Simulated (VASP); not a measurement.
# Al (P6_3/mmc) in VASP: a series of runs

Al is run at these levels: PBE+D3(BJ); tasks: single point.

All numbers are computed with VASP 6.6.1; they aren't measurements. Logs are shortened: lines on timing, memory, paths and dates and some standing lists are left out, and cuts for length are marked.

### 1 The cell of the first run

It takes space group P6_3/mmc (No. 194, hexagonal). The conventional cell has a = 2.933 Å, b = 2.933 Å, c = 10.838 Å, α = 90.00°, β = 90.00°, γ = 120.00°. Within 3.9 Å of Al (site symmetry -3m) lie 12 Al at 2.93 to 3.19 Å. Within 3.9 Å of Al (site symmetry -6m2) lie 12 Al at 2.93 to 3.19 Å.

This isn't the form of Al at room conditions, which is fcc.

### 2 Single point, PBE+D3(BJ)

INCAR reads:

```
SYSTEM = Al
ALGO     = Normal         ! electronic algorithm
EDIFF    = 1E-6           ! SCF threshold, eV
ENCUT    = 520            ! plane-wave cutoff, eV
GGA      = PE             ! functional
ISIF     = 2              ! what is computed and relaxed
ISMEAR   = 0              ! smearing method
IVDW     = 12             ! dispersion correction
LASPH    = .True.         ! aspherical terms in the spheres
LCHARG   = .False.        ! write CHGCAR
LREAL    = .False.        ! projectors in reciprocal space
LWAVE    = .False.        ! write WAVECAR
NBANDS   = 14             ! bands
NELM     = 100            ! most SCF steps
PREC     = Accurate       ! precision mode
SIGMA    = 0.15           ! smearing width, eV
```

KPOINTS reads:

```
k-points
0
Gamma
  18 18 4
  0 0 0
```

POSCAR reads:

```
Al
1.0
    2.9326000000      0.0000000000      0.0000000000
   -1.4663000000      2.5397060991      0.0000000000
    0.0000000000      0.0000000000     10.8379000000
Al
4
Direct
    0.0000000000      0.0000000000      0.0000000000
    0.3333333333      0.6666666667      0.2500000000
    0.0000000000      0.0000000000      0.5000000000
    0.6666666667      0.3333333333      0.7500000000
```

Potentials or basis: VASP PAW PBE potentials, release 64 (Al).

The run is started by

```console
$ cat potpaw_PBE.64/Al/POTCAR > POTCAR
$ mpirun -np 1 vasp_std > vasp.out
```

OUTCAR:

```text
SYSTEM = Al
   EDIFF = 1E-6
   ENCUT = 520
   GGA = PE
   ISIF = 2
   ISMEAR = 0
   IVDW = 12
   LASPH = .True.
   LREAL = .False.
   NELM = 100
   PREC = Accurate
 IVDW          = 12

 ion  position               nearest neighbor table
   1  0.000  0.000  0.000-   2 3.19   4 3.19   2 3.19   4 3.19   4 3.19   2 3.19
   2  0.333  0.667  0.250-   1 3.19   3 3.19   1 3.19   3 3.19   1 3.19   3 3.19
   3  0.000  0.000  0.500-   2 3.19   4 3.19   2 3.19   4 3.19   4 3.19   2 3.19
   4  0.667  0.333  0.750-   1 3.19   3 3.19   1 3.19   3 3.19   1 3.19   3 3.19

  LATTYP: Found a hexagonal cell.
 ALAT       =     2.9326000000
 C/A-ratio  =     3.6956625520

  Lattice vectors:

 A1 = (   2.9326000000,   0.0000000000,   0.0000000000)
 A2 = (  -1.4663000000,   2.5397060991,   0.0000000000)
 A3 = (   0.0000000000,   0.0000000000,  10.8379000000)

Analysis of symmetry for initial positions (statically):
=====================================================================
 Subroutine PRICEL returns:
 Original cell was already a primitive cell.

 Routine SETGRP: Setting up the symmetry group for a
 hexagonal supercell.

 Subroutine GETGRP returns: Found 24 space group operations
 (whereof 12 operations were pure point group operations)
 out of a pool of 24 trial point group operations.

The static configuration has the point symmetry D_3d.
 The point group associated with its full space group is D_6h.

Analysis of symmetry for dynamics (positions and initial velocities):
=====================================================================
 Subroutine PRICEL returns:
 Original cell was already a primitive cell.

 Routine SETGRP: Setting up the symmetry group for a
 hexagonal supercell.

 Subroutine GETGRP returns: Found 24 space group operations
 (whereof 12 operations were pure point group operations)
 out of a pool of 24 trial point group operations.

The dynamic configuration has the point symmetry D_3d.
 The point group associated with its full space group is D_6h.

 Subroutine INISYM returns: Found 24 space group operations
 (whereof 12 operations are pure point group operations),
 and found     1 'primitive' translations

----------------------------------------------------------------------------------------

                                     Primitive cell

  volume of cell :      80.7201

  direct lattice vectors                    reciprocal lattice vectors
     2.932600000  0.000000000  0.000000000     0.340994339  0.196873174  0.000000000
    -1.466300000  2.539706099  0.000000000     0.000000000  0.393746347  0.000000000
     0.000000000  0.000000000 10.837900000     0.000000000  0.000000000  0.092268797

  length of vectors
     2.932600000  2.932600000 10.837900000     0.393746347  0.393746347  0.092268797

  position of ions in fractional coordinates (direct lattice)
     0.000000000  0.000000000  0.000000000
     0.333333333  0.666666667  0.250000000
     0.000000000  0.000000000  0.500000000
     0.666666667  0.333333333  0.750000000

  ion indices of the primitive-cell ions
   primitive index   ion index
                 1           1
                 2           2
                 3           3
                 4           4

----------------------------------------------------------------------------------------

 KPOINTS: k-points

Automatic generation of k-mesh.
 Grid dimensions read from file:
 generate k-points for:   18   18    4

 Generating k-lattice:

  Cartesian coordinates                     Fractional coordinates (reciprocal lattice)
     0.018944130  0.010937399  0.000000000     0.055555556 -0.000000000  0.000000000
     0.000000000  0.021874797  0.000000000     0.000000000  0.055555556  0.000000000
     0.000000000  0.000000000  0.023067199     0.000000000  0.000000000  0.250000000

  Length of vectors
     0.021874797  0.021874797  0.023067199

  Shift w.r.t. Gamma in fractional coordinates (k-lattice)
     0.000000000  0.000000000  0.000000000

 Subroutine IBZKPT returns following result:
 ===========================================

 Found    111 irreducible k-points:

 Following reciprocal coordinates:
            Coordinates               Weight
  0.000000  0.000000  0.000000      1.000000
  0.055556 -0.000000  0.000000      6.000000
  0.111111 -0.000000  0.000000      6.000000
  0.166667 -0.000000  0.000000      6.000000
  0.222222 -0.000000  0.000000      6.000000
  0.277778 -0.000000  0.000000      6.000000
[... 16 lines left out ...]
  0.333333  0.111111  0.000000     12.000000
  0.388889  0.111111  0.000000     12.000000
 [... further k-points ...]
   k-points           NKPTS =    111   k-points in BZ     NKDIM =    111   number of bands    NBANDS=     14
   number of dos      NEDOS =    301   number of ions     NIONS =      4
   total plane-waves  NPLWV =  48384
   dimension x,y,z NGX =    24 NGY =   24 NGZ =   84
   dimension x,y,z NGXF=    48 NGYF=   48 NGZF=  168
   ions per type =               4
   NGX,Y,Z   is equivalent  to a cutoff of  13.61, 13.61, 12.89 a.u.
   NGXF,Y,Z  is equivalent  to a cutoff of  27.21, 27.21, 25.77 a.u.
 SYSTEM =  Al
   PREC   = accura    normal or accurate (medium, high low for compatibility)
   ISTART =      0    job   : 0-new  1-cont  2-samecut
   ICHARG =      2    charge: 1-file 2-atom 10-const
   ISPIN  =      1    spin polarized calculation?
   LNONCOLLINEAR =      F non collinear calculations
   LSORBIT =      F    spin-orbit coupling
   LASPH  =      T    aspherical Exc in radial PAW
   ENCUT  =  520.0 eV  38.22 Ry    6.18 a.u.   5.45  5.45 20.15*2*pi/ulx,y,z
   NELM   =    100;   NELMIN=  2; NELMDL= -5     # of ELM steps
   EDIFF  = 0.1E-05   stopping-criterion for ELM
   LREAL  =      F    real-space projection
   EDIFFG = 0.1E-04   stopping-criterion for IOM
   NSW    =      0    number of steps for IOM
   IBRION =     -1    ionic relax: 0-MD 1-quasi-New 2-CG
   NFREE  =      0    steps in history (QN), initial steepest desc. (CG)
   ISIF   =      2    stress and relaxation
   ISYM   =      2    0-nonsym 1-usesym 2-fastsym
   POTIM  = 0.5000    time-step for ionic-motion
   TEBEG  =    0.0;   TEEND  =   0.0 temperature during run
   PSTRESS=    0.0 pullay stress
   NELECT =      12.0000    total number of electrons
   NUPDOWN=      -1.0000    fix difference up-down
   EMIN   =  10.00;   EMAX   =-10.00  energy-range for DOS
   EFERMI =   0.00;   METHOD = LEGACY
   ISMEAR =     0;   SIGMA  =   0.15  broadening in eV -4-tet -1-fermi 0-gaus
   EFERMI_NEDOS =   21; number of points for ismear=-14 and -15
   IALGO  =     38    algorithm
   IMIX   =      4    mixing-type and parameters
     AMIX     =   0.40;   BMIX     =  1.00
     AMIX_MAG =   1.60;   BMIX_MAG =  1.00
  volume/ion in A,a.u.               =      20.18       136.18
  Fermi-wavevector in a.u.,A,eV,Ry     =   0.867244  1.638854 10.233113  0.752113
  Thomas-Fermi vector in A             =   1.985750
   LORBIT       =      0    0 simple, 1 ext, 2 COOP (PROOUT), +10 PAW based schemes
   GGA     = PE    functional components
   LHFCALC =     F    Hartree Fock is set to
   AEXX    =    0.0000 exact exchange contribution
   IVDW    =    12    specifies the selected vdW correction
   LEPSILON=     F    determine dielectric tensor
   LRPA    =     F    only Hartree local field effects (RPA)
 non-spin polarized calculation
 Gauss-broadening in eV      SIGMA  =   0.15
  energy-cutoff  :      520.00
  volume of cell :       80.72
 maximum number of plane-waves:      2248
 NGX is ok and might be reduce to    24

 number of electron      12.0000000 magnetization

 Free energy of the ion-electron system (eV)
  ---------------------------------------------------
  ext. energy  EPLUGINS =         0.00000000
  ---------------------------------------------------
  free energy    TOTEN  =       -14.38381487 eV

  energy without entropy =      -14.36206248  energy(sigma->0) =      -14.37293868

 E-fermi :   6.0091     XC(G=0):  -9.4783

 val. band max:        6.0068564187   @ k =   0.1111   0.0556   0.2500
 cond. band min:       6.0091588783   @ k =   0.3889   0.1667   0.0000
 fundamental gap:      0.0023024595
 Fermi energy:         6.0090508315

 k-point     1 :       0.0000    0.0000    0.0000
  band No.  band energies     occupation
      1      -3.7837      2.00000
      2      -2.5476      2.00000
      3      -2.5391      2.00000
      4       0.5948      2.00000
      5       1.8062      2.00000
      6       7.2311      0.00000
      7       7.2353      0.00000
      8      14.8473      0.00000
      9      15.2482      0.00000
     10      16.9024      0.00000
     11      16.9024      0.00000
     12      17.1335      0.00000
     13      17.1335      0.00000
     14      17.9019      0.00000

 k-point     2 :       0.0556   -0.0000    0.0000
  band No.  band energies     occupation
      1      -3.7128      2.00000
      2      -2.4771      2.00000
      3      -2.4687      2.00000
      4       0.6651      2.00000
      5       1.8733      2.00000
      6       7.2957      0.00000
      7       7.3001      0.00000
      8      14.8911      0.00000
      9      15.1281      0.00000
     10      15.5130      0.00000
     11      15.9990      0.00000
     12      16.4862      0.00000
     13      16.5020      0.00000
     14      17.0226      0.00000

 k-point     3 :       0.1111   -0.0000    0.0000
  band No.  band energies     occupation
      1      -3.5004      2.00000
      2      -2.2661      2.00000
      3      -2.2577      2.00000
      4       0.8755      2.00000
      5       2.0746      2.00000
      6       7.4884      0.00000
      7       7.4939      0.00000
      8      13.4421      0.00000
      9      14.3939      0.00000
     10      14.5197      0.00000
     11      15.0808      0.00000
     12      15.0851      0.00000
     13      15.5005      0.00000
     14      16.1284      0.00000

 k-point     4 :       0.1667   -0.0000    0.0000
  band No.  band energies     occupation
      1      -3.1471      2.00000
      2      -1.9149      2.00000
      3      -1.9066      2.00000
      4       1.2250      2.00000
      5       2.4100      2.00000
      6       7.8038      0.00000
      7       7.8131      0.00000
      8      11.5102      0.00000
      9      12.5594      0.00000
     10      12.6314      0.00000
     11      14.2888      0.00000
     12      15.0787      0.00000
     13      15.1916      0.00000
     14      15.3442      0.00000

 k-point     5 :       0.2222   -0.0000    0.0000
  band No.  band energies     occupation
      1      -2.6537      2.00000
      2      -1.4247      2.00000
      3      -1.4165      2.00000
      4       1.7114      2.00000
      5       2.8789      2.00000
      6       8.2070      0.00000
      7       8.2439      0.00000
      8       9.6864      0.00000
      9      10.7252      0.00000
     10      10.8011      0.00000
     11      13.4709      0.00000
[... 276 lines left out ...]
 k-point    22 :       0.2778    0.1111    0.0000
  band No.  band energies     occupation
      1      -1.0435      2.00000
      2       0.1747      2.00000
      3       0.1820      2.00000
      4       3.2803      2.00000
      5       4.4092      2.00000
      6       6.3367      0.00201
      7       7.4883      0.00000
      8       7.5256      0.00000
      9       9.5536      0.00000
     10       9.7357      0.00000
     11       9.9421      0.00000
     12      10.7042      0.00000
     13      11.0046      0.00000
     14      11.1388      0.00000

 k-point    23 :       0.3333    0.1111    0.0000
  band No.  band energies     occupation
      1      -0.1407      2.00000
      2       1.0706      2.00000
      3       1.0767      2.00000
      4       4.0895      2.00000
      5       4.8647      2.00000
      6       5.2151      2.00000
      7       6.0132      0.96855
      8       6.0451      0.73368
      9       8.8742      0.00000
     10       9.5617      0.00000
     11       9.9636      0.00000
     12      10.3762      0.00000
     13      10.7722      0.00000
     14      10.8245      0.00000

 k-point    24 :       0.3889    0.1111    0.0000
  band No.  band energies     occupation
      1       0.8936      2.00000
      2       2.0953      2.00000
      3       2.0961      2.00000
      4       3.3388      2.00000
      5       4.5264      2.00000
      6       4.5283      2.00000
      7       5.2864      2.00000
      8       6.3243      0.00295
      9       7.5834      0.00000
     10       8.7157      0.00000
     11       9.3910      0.00000
     12      10.4597      0.00000
     13      10.5806      0.00000
     14      11.6175      0.00000

 [... further k-points ...]

------------------------ aborting loop because EDIFF is reached ----------------------------------------

 Edisp (eV)   -1.09465

 E8    (eV) :    -0.4892

  FORCE on cell =-STRESS in cart. coord.  units (eV):
  Direction    XX          YY          ZZ          XY          YZ          ZX
  --------------------------------------------------------------------------------------
  -------------------------------------------------------------------------------------
  Total      -5.20788    -5.20788    -6.13754     0.00000     0.00000     0.00000
  in kB    -103.36892  -103.36892  -121.82134     0.00000     0.00000     0.00000
  external pressure =     -109.52 kB  Pullay stress =        0.00 kB

 VOLUME and BASIS-vectors are now :
 -----------------------------------------------------------------------------
  energy-cutoff  :      520.00
  volume of cell :       80.72
      direct lattice vectors                 reciprocal lattice vectors
     2.932600000  0.000000000  0.000000000     0.340994339  0.196873174  0.000000000
    -1.466300000  2.539706099  0.000000000     0.000000000  0.393746347  0.000000000
     0.000000000  0.000000000 10.837900000     0.000000000  0.000000000  0.092268797

 POSITION                                       TOTAL-FORCE (eV/Angst)
 -----------------------------------------------------------------------------------
      0.00000      0.00000      0.00000         0.000000      0.000000     -0.000000
     -0.00000      1.69314      2.70947        -0.000000     -0.000000      0.000000
      0.00000      0.00000      5.41895         0.000000      0.000000     -0.000000
      1.46630      0.84657      8.12843         0.000000      0.000000      0.000000
 -----------------------------------------------------------------------------------
    total drift:                               -0.000000      0.000000      0.000000

  FREE ENERGIE OF THE ION-ELECTRON SYSTEM (eV)
  ---------------------------------------------------
  free  energy   TOTEN  =       -15.4784618556 eV

  energy  without entropy=      -15.4567094633  energy(sigma->0) =      -15.46758566
```

Run time: 97 s. Hardware: 1 thread of Intel Xeon Platinum 8259CL at 2.50GHz (Skylake/Cascade Lake), shared host; peak memory 0.26 GiB.

What came out:

| Item | Value |
| --- | --- |
| Free energy | -15.4785 eV |
| Pressure | -11.0 GPa |
| Band gap on the k mesh | zero (bands 6 and 7 overlap by 3.85 eV) |
| Dispersion energy per atom | -0.274 eV |

Caveat: the cell stands under tension.

### 3 Single point, PBE+D3(BJ)

This run uses another cell than the first one, of 20.36 Å³/atom.

INCAR reads:

```
PREC = Accurate
ENCUT = 520
EDIFF = 1E-6
ISMEAR = 0
SIGMA = 0.15
LREAL = False
LASPH = True
NELM = 100
ALGO = Fast
ISIF = 2
LWAVE = False
LCHARG = False
GGA = PE
IVDW = 12
NBANDS = 14
```

KPOINTS reads:

```
regular mesh
0
Gamma
  18 18 4
```

POSCAR reads:

```
Al
1.0
    2.8932000000      0.0000000000      0.0000000000
   -1.4466000000      2.5055846982      0.0000000000
    0.0000000000      0.0000000000     11.2371000000
Al
4
Direct
    0.0000000000      0.0000000000      0.0000000000
    0.3333333333      0.6666666667      0.2500000000
    0.0000000000      0.0000000000      0.5000000000
    0.6666666667      0.3333333333      0.7500000000
```

Potentials or basis: VASP PAW PBE potentials, release 64 (Al).

The run is started by

```console
$ cat potpaw_PBE.64/Al/POTCAR > POTCAR
$ mpirun -np 1 vasp_std > vasp.out
```

Wall time 2.5 min (1 thread of Intel Xeon Platinum 8259CL at 2.50GHz (Skylake/Cascade Lake), shared host); peak memory 0.26 GiB.

The run converged. Its results:

| Property | Result |
| --- | --- |
| Free energy | -15.3859 eV |
| Pressure | -10.4 GPa |
| Band gap on the k mesh | zero (bands 6 and 7 overlap by 3.52 eV) |
| Dispersion energy per atom | -0.271 eV |

Stress tensor (GPa, compression positive):
```
 -9.28   0.00   0.00
  0.00  -9.28   0.00
  0.00   0.00 -12.73
```

Levels at points of the mesh, in eV from the Fermi level:
```csv
k point,band 4,band 5,band 6,band 7,band 8,band 9
"(0.00, 0.00, 0.00)",-5.87,-4.26,0.60,0.60,7.62,8.32
"(0.50, 0.00, 0.00)",-3.00,-2.67,-2.63,-0.27,0.00,1.14
"(0.00, 0.00, 0.50)",-7.21,-2.39,-2.39,4.09,4.09,11.76
"(0.50, 0.00, 0.50)",-3.64,-1.68,-1.68,-1.25,-1.25,2.88
```

Caveat: the cell stands under tension.

### 4 Single point, PBE+D3(BJ)

This run uses another cell than the first one, of 20.50 Å³/atom.

INCAR reads:

```
PREC = Accurate ; ENCUT = 520
EDIFF = 1E-6 ; ISMEAR = 0
SIGMA = 0.15 ; LREAL = False
LASPH = True ; NELM = 60
ALGO = Fast ; ISIF = 2
LWAVE = False ; LCHARG = True
GGA = PE ; IVDW = 12
LELF = True ; LVHAR = True
NBANDS = 14
```

KPOINTS reads:

```
Automatic mesh
0
Gamma
  18 18 4
```

POSCAR reads:

```
Al
1.0
    3.0114000000      0.0000000000      0.0000000000
   -1.5057000000      2.6079489009      0.0000000000
    0.0000000000      0.0000000000     10.4387000000
Al
4
Direct
    0.0000000000      0.0000000000      0.0000000000
    0.3333333333      0.6666666667      0.2500000000
    0.0000000000      0.0000000000      0.5000000000
    0.6666666667      0.3333333333      0.7500000000
```

The run is started by

```console
$ cat potpaw_PBE.64/Al/POTCAR > POTCAR
$ mpirun -np 1 vasp_std > vasp.out
```

Run time: 2.3 min. Hardware: 1 thread of Intel Xeon Platinum 8259CL at 2.50GHz (Skylake/Cascade Lake), shared host; peak memory 0.26 GiB.

Results (log left out):

```
Free energy                : -15.4227 eV
Pressure                   : -11.8 GPa
Band gap on the k mesh     : zero (bands 6 and 7 overlap by 4.10 eV)
Dispersion energy per atom : -0.269 eV
```

Stress tensor (GPa, compression positive):
```
-11.59   0.00   0.00
  0.00 -11.59   0.00
  0.00   0.00 -12.34
```

Levels at points of the mesh, in eV from the Fermi level:
| k point | band 2 | band 3 | band 4 | band 5 | band 6 | band 7 | band 8 | band 9 | band 10 | band 11 |
| --- | --- | --- | --- | --- | --- | --- | --- | --- | --- | --- |
| (0.00, 0.00, 0.00) | -8.36 | -8.36 | -4.74 | -3.96 | 2.10 | 2.11 | 9.82 | 9.82 | 10.14 | 10.14 |
| (0.50, 0.00, 0.00) | -4.27 | -3.20 | -3.08 | -3.03 | -2.84 | 0.44 | 0.63 | 0.94 | 1.46 | 5.31 |
| (0.00, 0.00, 0.50) | -9.37 | -6.70 | -6.70 | -1.39 | -1.39 | 6.10 | 6.10 | 10.04 | 10.04 | 10.04 |
| (0.50, 0.00, 0.50) | -4.15 | -3.90 | -3.90 | -1.63 | -1.63 | -1.20 | -1.20 | 3.42 | 3.42 | 4.02 |

Caveat: the cell stands under tension.

### 5 The runs side by side

| cell | gap on the mesh (eV) | pressure (GPa) |
| --- | --- | --- |
| a = 2.933, b = 2.933, c = 10.838 Å, angles 90.0, 90.0, 120.0°, 4 atoms | none | -11.0 |
| a = 2.893, b = 2.893, c = 11.237 Å, angles 90.0, 90.0, 120.0°, 4 atoms | none | -10.4 |
| a = 3.011, b = 3.011, c = 10.439 Å, angles 90.0, 90.0, 120.0°, 4 atoms | none | -11.8 |

Alike in all rows: task single point; level PBE+D3(BJ); potentials or basis VASP PAW PBE potentials, release 64 (Al); no spin polarisation; k mesh 18 × 18 × 4; cutoff (eV) 520; smearing gaussian 0.15 eV.

Caveats: the cell stands under tension.

Total energies depend on the potentials used, so only differences within one code and one set of settings carry meaning.
